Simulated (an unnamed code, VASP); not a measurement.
CuO: VASP beside the unnamed code

The input INCAR:

```
SYSTEM = CuO
PREC     = Accurate       ! precision mode
ENCUT    = 820            ! plane-wave cutoff, eV
EDIFF    = 1E-6           ! SCF threshold, eV
ISMEAR   = -1             ! smearing method
SIGMA    = 0.05           ! smearing width, eV
LREAL    = .FALSE.        ! projectors in reciprocal space
LASPH    = .TRUE.         ! aspherical terms in the spheres
NELM     = 200            ! most SCF steps
ALGO     = Normal         ! electronic algorithm
ISIF     = 2              ! what is computed and relaxed
LWAVE    = .FALSE.        ! write WAVECAR
LCHARG   = .FALSE.        ! write CHGCAR
LMAXMIX  = 4              ! l up to which the mixer works
LDAU     = .TRUE.         ! DFT+U
LDAUTYPE = 2            
LDAUL    = 2 -1           ! shell
LDAUU    = 4.5 0          ! U, eV
LDAUJ    = 0 0          
LDAUPRINT= 1            
GGA      = CA             ! functional
NBANDS   = 20             ! bands
GGA_COMPAT= .FALSE.
```

Contents of KPOINTS:

```
Automatic mesh
0
G
  11 11 11
  0 0 0
```

File POSCAR:

```
CuO
1.0
    0.0000000000      2.1165600000      2.1165600000
    2.1165600000      0.0000000000      2.1165600000
    2.1165600000      2.1165600000      0.0000000000
Cu O
1 1
Direct
    0.0294977200      0.0281008700      0.9080259900
    0.4705022800      0.4718991300      0.5919740100
```

File input.yaml:

```yaml
crystal:
  lattice:
    - [0.0, 2.11656, 2.11656]
    - [2.11656, 0.0, 2.11656]
    - [2.11656, 2.11656, 0.0]
  atoms:
    - { symbol: Cu, position: [0.02949772, 0.02810087, 0.90802599] }
    - { symbol: O, position: [0.47050228, 0.47189913, 0.59197401] }
hamiltonian:
  xc: lda
  pseudopotentials: { kind: paw }
  hubbard: { sites: [{ species: Cu, l: d, u_eff: 4.5 }] }
kpoints:
  mp_grid: { grid: [11, 11, 11] }
  band_path:
    path:
      - [[0.0, 0.0, 0.0], [0.5, 0.0, 0.5], [0.5, 0.25, 0.75], [0.375, 0.375, 0.75], [0.0, 0.0, 0.0], [0.5, 0.5, 0.5], [0.625, 0.25, 0.625], [0.5, 0.25, 0.75], [0.5, 0.5, 0.5], [0.375, 0.375, 0.75]]
      - [[0.625, 0.25, 0.625], [0.5, 0.0, 0.5]]
    npoints: 14
scf:
  occupations: { method: fermi_dirac, width: 0.05 }
  n_extra_bands: 6
output:
  forces: true
  stress: true
  eigenvalues: true
  fatbands: false
```

Alike in both runs: functional LDA; k mesh 11 × 11 × 11; occupations fermi-dirac, width 0.05 eV; no spin polarisation; Hubbard terms Cu d U = 4.5 eV.

|  | VASP | unnamed code |
| --- | --- | --- |
| version | VASP 6.6.1 | unnamed code |
| potentials or method | VASP PAW LDA potentials, release 64 (Cu_sv_GW, O) | unnamed-code PAW |
| plane-wave cutoff (eV) | 820 | 420 |
| valence electrons in the cell | 25 | 25 |
| task | single point | band structure |

|  | VASP | unnamed code | unnamed code less VASP |
| --- | --- | --- | --- |
| gap on the k mesh at the Fermi level (eV) | none | none | - |
| pressure (GPa) | -0.5 | 3.8 | +4.30 |
| traceless stress, the component that is largest in VASP (GPa) | -2.79 | -3.51 | -0.722 |
| rms of the force components (eV/Å) | 0.427 | 0.516 | +0.0888 |

LDA's correlation is that of Perdew and Zunger in VASP and of Perdew and Wang (1992) in the unnamed code. The programs project onto different local orbitals, so the same U acts differently, and such runs can settle in different states. Atom by atom the forces differ by 0.089 eV/Å (rms over components). A gap of «none» marks a metal or a gap that the smearing closes.

How long it took:

|  | VASP | unnamed code |
| --- | --- | --- |
| wall time | not given | 23 s |
| run on | 1 core | 2 threads |
| processor | AMD EPYC 9R45 (Zen 5) | Arm Neoverse V1 |
| launch command | `mpirun -np 1 vasp_std > vasp.out` | `dft run input.yaml --threads 2 --pin off --max-ram 5632MiB --backend cpu --events-out ev --progress --plain --runs-dir out` |

Each run was timed once on a shared host, so it is rough. A run may also have computed things that aren't shown. The unnamed code was a development build.
